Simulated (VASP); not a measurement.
# Pr (I4/mmm) in VASP: further runs

The runs below take Pr through single point, with PBE.

Everything below comes from runs of VASP 6.6.1. Logs are shortened: lines on timing, memory, paths and dates and some standing lists are left out, and cuts for length are marked.

### Step 1. The cell of the first run

It takes space group I4/mmm (No. 139, tetragonal). The conventional cell has a = 4.389 Å, b = 4.389 Å, c = 3.772 Å, α = 90.00°, β = 90.00°, γ = 90.00°. Within 4.8 Å of Pr (site symmetry 4/mmm) lie 14 Pr at 3.63 to 4.39 Å.

### Step 2. Single point, PBE

Contents of INCAR:

```
ALGO = Normal ; EDIFF = 1E-6
ENCUT = 600 ; GGA = PE
GGA_COMPAT = False ; ISIF = 2
ISMEAR = -1 ; LASPH = True
LCHARG = False ; LMAXMIX = 6
LREAL = False ; LWAVE = False
NBANDS = 12 ; NELM = 200
PREC = Accurate ; SIGMA = 0.05
```

Contents of KPOINTS:

```
k-points
0
Gamma
  9 9 9
```

Contents of POSCAR:

```
Pr
1.0
   -2.1944725387      2.1944725387      1.8859478524
    2.1944725387     -2.1944725387      1.8859478524
    2.1944725387      2.1944725387     -1.8859478524
Pr
1
Direct
    0.0000000000      0.0000000000      0.0000000000
```

Potentials or basis: VASP PAW PBE potentials, release 64 (Pr).

Run with:

```console
$ cat potpaw_PBE.64/Pr/POTCAR > POTCAR
$ mpirun -np 1 vasp_std > vasp.out
```

OUTCAR:

```text
EDIFF = 1E-6
   ENCUT = 600
   GGA = PE
   ISIF = 2
   ISMEAR = -1
   LASPH = True
   LREAL = False
   NELM = 200
   PREC = Accurate

 ion  position               nearest neighbor table
   1  0.000  0.000  0.000-

  LATTYP: Found a body centered tetragonal cell.
 ALAT       =     4.3889450774
 C/A-ratio  =     0.8594082720

  Lattice vectors:

 A1 = (  -2.1944725387,   2.1944725387,   1.8859478524)
 A2 = (   2.1944725387,  -2.1944725387,   1.8859478524)
 A3 = (   2.1944725387,   2.1944725387,  -1.8859478524)

Analysis of symmetry for initial positions (statically):
=====================================================================
 Subroutine PRICEL returns:
 Original cell was already a primitive cell.

 Routine SETGRP: Setting up the symmetry group for a
 body centered tetragonal supercell.

 Subroutine GETGRP returns: Found 16 space group operations
 (whereof 16 operations were pure point group operations)
 out of a pool of 16 trial point group operations.

The static configuration has the point symmetry D_4h.

Analysis of symmetry for dynamics (positions and initial velocities):
=====================================================================
 Subroutine PRICEL returns:
 Original cell was already a primitive cell.

 Routine SETGRP: Setting up the symmetry group for a
 body centered tetragonal supercell.

 Subroutine GETGRP returns: Found 16 space group operations
 (whereof 16 operations were pure point group operations)
 out of a pool of 16 trial point group operations.

The dynamic configuration has the point symmetry D_4h.

 Subroutine INISYM returns: Found 16 space group operations
 (whereof 16 operations are pure point group operations),
 and found     1 'primitive' translations

----------------------------------------------------------------------------------------

                                     Primitive cell

  volume of cell :      36.3287

  direct lattice vectors                    reciprocal lattice vectors
    -2.194472539  2.194472539  1.885947852     0.000000000  0.227845184  0.265118677
     2.194472539 -2.194472539  1.885947852     0.227845184  0.000000000  0.265118677
     2.194472539  2.194472539 -1.885947852     0.227845184  0.227845184  0.000000000

  length of vectors
     3.631558722  3.631558722  3.631558722     0.349573084  0.349573084  0.322221750

  position of ions in fractional coordinates (direct lattice)
     0.000000000  0.000000000  0.000000000

  ion indices of the primitive-cell ions
   primitive index   ion index
                 1           1

----------------------------------------------------------------------------------------

 KPOINTS: k-points

Automatic generation of k-mesh.
 Grid dimensions read from file:
 generate k-points for:    9    9    9

 Generating k-lattice:

  Cartesian coordinates                     Fractional coordinates (reciprocal lattice)
     0.000000000  0.025316132  0.029457631     0.111111111  0.000000000  0.000000000
     0.025316132  0.000000000  0.029457631     0.000000000  0.111111111  0.000000000
     0.025316132  0.025316132  0.000000000     0.000000000  0.000000000  0.111111111

  Length of vectors
     0.038841454  0.038841454  0.035802417

  Shift w.r.t. Gamma in fractional coordinates (k-lattice)
     0.000000000  0.000000000  0.000000000

 Subroutine IBZKPT returns following result:
 ===========================================

 Found     75 irreducible k-points:

 Following reciprocal coordinates:
            Coordinates               Weight
  0.000000  0.000000  0.000000      1.000000
  0.111111 -0.000000  0.000000      8.000000
  0.222222  0.000000 -0.000000      8.000000
  0.333333  0.000000  0.000000      8.000000
  0.444444  0.000000 -0.000000      8.000000
  0.111111  0.111111  0.000000      8.000000
[... 16 lines left out ...]
 -0.333333  0.333333  0.000000      4.000000
  0.444444  0.444444 -0.000000      8.000000
 [... further k-points ...]
   k-points           NKPTS =     75   k-points in BZ     NKDIM =     75   number of bands    NBANDS=     12
   number of dos      NEDOS =    301   number of ions     NIONS =      1
   total plane-waves  NPLWV =  27000
   dimension x,y,z NGX =    30 NGY =   30 NGZ =   30
   dimension x,y,z NGXF=    60 NGYF=   60 NGZF=   60
   ions per type =               1
   NGX,Y,Z   is equivalent  to a cutoff of  13.73, 13.73, 13.73 a.u.
   NGXF,Y,Z  is equivalent  to a cutoff of  27.47, 27.47, 27.47 a.u.
 SYSTEM =  unknown system
   PREC   = accura    normal or accurate (medium, high low for compatibility)
   ISTART =      0    job   : 0-new  1-cont  2-samecut
   ICHARG =      2    charge: 1-file 2-atom 10-const
   ISPIN  =      1    spin polarized calculation?
   LNONCOLLINEAR =      F non collinear calculations
   LSORBIT =      F    spin-orbit coupling
   LASPH  =      T    aspherical Exc in radial PAW
   ENCUT  =  600.0 eV  44.10 Ry    6.64 a.u.   7.25  7.25  7.25*2*pi/ulx,y,z
   NELM   =    200;   NELMIN=  2; NELMDL= -5     # of ELM steps
   EDIFF  = 0.1E-05   stopping-criterion for ELM
   LREAL  =      F    real-space projection
   EDIFFG = 0.1E-04   stopping-criterion for IOM
   NSW    =      0    number of steps for IOM
   IBRION =     -1    ionic relax: 0-MD 1-quasi-New 2-CG
   NFREE  =      0    steps in history (QN), initial steepest desc. (CG)
   ISIF   =      2    stress and relaxation
   ISYM   =      2    0-nonsym 1-usesym 2-fastsym
   POTIM  = 0.5000    time-step for ionic-motion
   TEBEG  =    0.0;   TEEND  =   0.0 temperature during run
   PSTRESS=    0.0 pullay stress
   NELECT =      13.0000    total number of electrons
   NUPDOWN=      -1.0000    fix difference up-down
   EMIN   =  10.00;   EMAX   =-10.00  energy-range for DOS
   EFERMI =   0.00;   METHOD = LEGACY
   ISMEAR =    -1;   SIGMA  =   0.05  broadening in eV -4-tet -1-fermi 0-gaus
   EFERMI_NEDOS =   21; number of points for ismear=-14 and -15
   IALGO  =     38    algorithm
   IMIX   =      4    mixing-type and parameters
     AMIX     =   0.40;   BMIX     =  1.00
     AMIX_MAG =   1.60;   BMIX_MAG =  1.00
  volume/ion in A,a.u.               =      36.33       245.16
  Fermi-wavevector in a.u.,A,eV,Ry     =   1.162267  2.196366 18.379633  1.350865
  Thomas-Fermi vector in A             =   2.298830
   LORBIT       =      0    0 simple, 1 ext, 2 COOP (PROOUT), +10 PAW based schemes
   GGA     = PE    functional components
   LHFCALC =     F    Hartree Fock is set to
   AEXX    =    0.0000 exact exchange contribution
   IVDW    =     0    specifies the selected vdW correction
   LEPSILON=     F    determine dielectric tensor
   LRPA    =     F    only Hartree local field effects (RPA)
 non-spin polarized calculation
  energy-cutoff  :      600.00
  volume of cell :       36.33
 maximum number of plane-waves:      1230
 NGX is ok and might be reduce to    30

 number of electron      13.0000000 magnetization

 Free energy of the ion-electron system (eV)
  ---------------------------------------------------
  ext. energy  EPLUGINS =         0.00000000
  ---------------------------------------------------
  free energy    TOTEN  =        -4.73136759 eV

  energy without entropy =       -4.62240604  energy(sigma->0) =       -4.67688681

 E-fermi :   5.5129     XC(G=0):  -9.7598

 val. band max:        5.5119849875   @ k =  -0.2222   0.3333   0.1111
 cond. band min:       5.5142302720   @ k =  -0.3333   0.4444   0.2222
 fundamental gap:      0.0022452845
 Fermi energy:         5.5128711857

 k-point     1 :       0.0000    0.0000    0.0000
  band No.  band energies     occupation
      1     -30.3603      2.00000
      2     -11.8426      2.00000
      3     -11.8426      2.00000
      4     -11.7463      2.00000
      5       2.1396      2.00000
      6       5.4205      1.72742
      7       5.4205      1.72742
      8       5.5629      0.53769
      9       5.8337      0.00326
     10       5.8337      0.00326
     11       6.0541      0.00004
     12       6.0675      0.00003

 k-point     2 :       0.1111   -0.0000    0.0000
  band No.  band energies     occupation
      1     -30.3422      2.00000
      2     -11.9426      2.00000
      3     -11.8850      2.00000
      4     -11.8035      2.00000
      5       2.5269      2.00000
      6       5.4028      1.80073
      7       5.4161      1.74782
      8       5.5577      0.57980
      9       5.8056      0.00572
     10       5.8198      0.00430
     11       5.9706      0.00021
     12       5.9996      0.00012

 k-point     3 :       0.2222    0.0000   -0.0000
  band No.  band energies     occupation
      1     -30.2961      2.00000
      2     -12.2764      2.00000
      3     -11.9900      2.00000
      4     -11.8482      2.00000
      5       3.4426      2.00000
      6       5.3816      1.86492
      7       5.4012      1.80647
      8       5.5467      0.67410
      9       5.7407      0.02077
     10       5.7993      0.00648
     11       5.9032      0.00081
     12       5.9266      0.00051
[... 286 lines left out ...]
 k-point    23 :      -0.3333    0.3333    0.0000
  band No.  band energies     occupation
      1     -30.2668      2.00000
      2     -12.6662      2.00000
      3     -11.9335      2.00000
      4     -11.8027      2.00000
      5       3.8442      2.00000
      6       5.4234      1.71368
      7       5.4988      1.14027
      8       5.7002      0.04613
      9       5.7121      0.03650
     10       5.7875      0.00820
     11       5.8488      0.00242
     12       6.0585      0.00004

 k-point    24 :       0.4444    0.4444   -0.0000
  band No.  band energies     occupation
      1     -30.2278      2.00000
      2     -12.8700      2.00000
      3     -12.0744      2.00000
      4     -11.8367      2.00000
      5       4.3085      2.00000
      6       5.3902      1.84160
      7       5.5468      0.67337
      8       5.7457      0.01883
      9       5.7796      0.00959
     10       5.8051      0.00578
     11       5.8692      0.00161
     12       5.9921      0.00014

 [... further k-points ...]

------------------------ aborting loop because EDIFF is reached ----------------------------------------

  FORCE on cell =-STRESS in cart. coord.  units (eV):
  Direction    XX          YY          ZZ          XY          YZ          ZX
  --------------------------------------------------------------------------------------
  -------------------------------------------------------------------------------------
  Total       -1.4911701     -1.4911701     -1.5929300      0.0000000      0.0000000     -0.0000000
  in kB      -65.7639377    -65.7639377    -70.2517769      0.0000000      0.0000000     -0.0000000
  external PRESSURE =     -67.2598841 kB  Pullay stress =       0.0000000 kB

 VOLUME and BASIS-vectors are now :
 -----------------------------------------------------------------------------
  energy-cutoff  :      600.00
  volume of cell :       36.33
      direct lattice vectors                 reciprocal lattice vectors
    -2.194472539  2.194472539  1.885947852     0.000000000  0.227845184  0.265118677
     2.194472539 -2.194472539  1.885947852     0.227845184  0.000000000  0.265118677
     2.194472539  2.194472539 -1.885947852     0.227845184  0.227845184  0.000000000

 POSITION                                       TOTAL-FORCE (eV/Angst)
 -----------------------------------------------------------------------------------
      0.00000      0.00000      0.00000        -0.000000     -0.000000      0.000000
 -----------------------------------------------------------------------------------
    total drift:                               -0.000000     -0.000000      0.000000

  FREE ENERGIE OF THE ION-ELECTRON SYSTEM (eV)
  ---------------------------------------------------
  free  energy   TOTEN  =        -4.7313675908 eV

  energy  without entropy=       -4.6224060360  energy(sigma->0) =       -4.67688681
```

Wall time 68 s (1 thread of AMD EPYC 7R43 (Zen 3), shared host); peak memory 0.18 GiB.

Results:

```yaml
Free_energy: -4.7314 eV
Pressure: -6.7 GPa
Band_gap_on_the_k_mesh: zero (an odd number of electrons rules out a gap without spin polarisation)
```

Stress tensor (GPa, compression positive):
```
-6.58  0.00  0.00
 0.00 -6.58  0.00
 0.00  0.00 -7.03
```

Levels at points of the mesh, in eV from the Fermi level:
| k point | band 3 | band 4 | band 5 | band 6 | band 7 | band 8 | band 9 | band 10 |
| --- | --- | --- | --- | --- | --- | --- | --- | --- |
| (0.00, 0.00, 0.00) | -17.36 | -17.26 | -3.37 | -0.09 | -0.09 | 0.05 | 0.32 | 0.32 |

Caveat: the cell stands under tension; spin-orbit coupling is left out, which moves the levels of the heavy elements; semilocal functionals describe open f shells poorly, which spoils levels, moments and volumes. Spin polarisation is off, so any magnetic state and its effect on volume and gap are missing.

(Continued in part 2 of 2.)
